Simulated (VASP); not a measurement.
Write the native input for VASP 6.6.1 that does the following.

```
Task                   : single point
Functional             : PBE
Potentials or basis    : VASP PAW PBE potentials, release 64 (Nb_sv, H)
Cutoff                 : 400 eV
k mesh                 : 5 × 3 × 4
Occupations            : fermi-dirac, width 0.1 eV
Spin                   : no spin polarisation
Dipole correction      : no
Further INCAR settings : ALGO = Normal; EDIFF = 1e-06; NBANDS = 24
```

The structure of NbH2 lies in POSCAR:

```
NbH2
1.0
    2.9144450000     -0.2364740000     -0.7049960000
    0.0833770000      4.1366690000      2.5903480000
   -0.0150770000     -0.5989040000      3.8066040000
Nb H
2 4
Direct
    0.0006179183      0.9479018771      0.7380184276
    0.4114343681      0.3616911784      0.1135877446
    0.4375383332      0.9692593360      0.2699040384
   -0.1209032124      0.6882934706      0.0578418727
    0.4092303204      0.7628065478      0.7098748185
    0.8730185385      0.2578232096      0.8475850764
```

These files were run (other wordings do the same):

INCAR

```
ALGO = Normal
EDIFF = 1E-6
ENCUT = 400
GGA = PE
GGA_COMPAT = F
ISIF = 2
ISMEAR = -1
LASPH = T
LCHARG = F
LREAL = F
LWAVE = F
NBANDS = 24
NELM = 120
PREC = Accurate
SIGMA = 0.1
```

KPOINTS

```
k-points
0
Gamma
  5 3 4
```

Potentials or basis: VASP PAW PBE potentials, release 64 (Nb_sv, H).

Command:

```console
$ cat potpaw_PBE.64/Nb_sv/POTCAR potpaw_PBE.64/H/POTCAR > POTCAR
$ mpirun -np 1 vasp_std > vasp.out
```

It gave:

```yaml
Pressure: 23.5 GPa
Largest_force: 8.101 eV/Å
Band_gap_on_the_k_mesh: zero (band 15 reaches 9.11 eV, above the bottom of band 16 at 8.41 eV)
```

Caveat: the k points lie up to 0.47 Å⁻¹ apart.

Wall time 50 s on 1 thread of Intel Xeon 8259CL, on a shared host, peak memory 0.16 GiB.
